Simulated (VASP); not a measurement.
A run of VASP 6.6.1 is set up as follows.

INCAR

```
PREC = Accurate
ENCUT = 600
EDIFF = 1E-7
ISMEAR = -1
SIGMA = 0.02
LREAL = F
LASPH = T
NELM = 100
ALGO = Normal
ISIF = 3
LWAVE = F
LCHARG = F
IBRION = 2
NSW = 80
EDIFFG = -0.005
```

The input KPOINTS:

```
Automatic mesh
0
Gamma
  6 6 6
```

File POSCAR:

```
InSb
1.0
    0.0000000000      3.3187602246      3.3187602246
    3.3187602246      0.0000000000      3.3187602246
    3.3187602246      3.3187602246      0.0000000000
In Sb
1 1
Direct
    0.0000000000      0.0000000000      0.0000000000
    0.2500000000      0.2500000000      0.2500000000
```

Potentials or basis: VASP PAW LDA potentials, release 64 (In_d, Sb).

Run with:

```console
$ cat potpaw_LDA.64/In_d/POTCAR potpaw_LDA.64/Sb/POTCAR > POTCAR
$ mpirun -np 1 vasp_std > vasp.out
```

Question: What does it give for the relaxed volume?

Answer: 33.67 Å³/atom.

Question: Predict the band gap on the k mesh.

Answer: Zero (filled and empty bands touch).

Question: Estimate the space group after relaxing (to 0.1 Å).

Answer: F-43m (No. 216).

Question: Estimate the relaxed cell.

Answer: a = 4.567 Å, b = 4.567 Å, c = 4.567 Å, α = 60.00°, β = 60.00°, γ = 60.00°.

Final structure:
```
In Sb
1.0
     0.00000    3.22925    3.22925
     3.22925    0.00000    3.22925
     3.22925    3.22925    0.00000
In Sb
1 1
Direct
  0.00000 0.00000 0.00000
  0.25000 0.25000 0.25000
```

Caveat: semilocal functionals underestimate gaps, and a narrow one can read as zero; spin-orbit coupling is left out, which moves the levels of the heavy elements.

Cost: the LDA cell relaxation behind this (2 atoms in its input) needed 24 s of wall time on one MPI rank of Intel Xeon 6975P-C (Granite Rapids). The host was shared with other jobs.
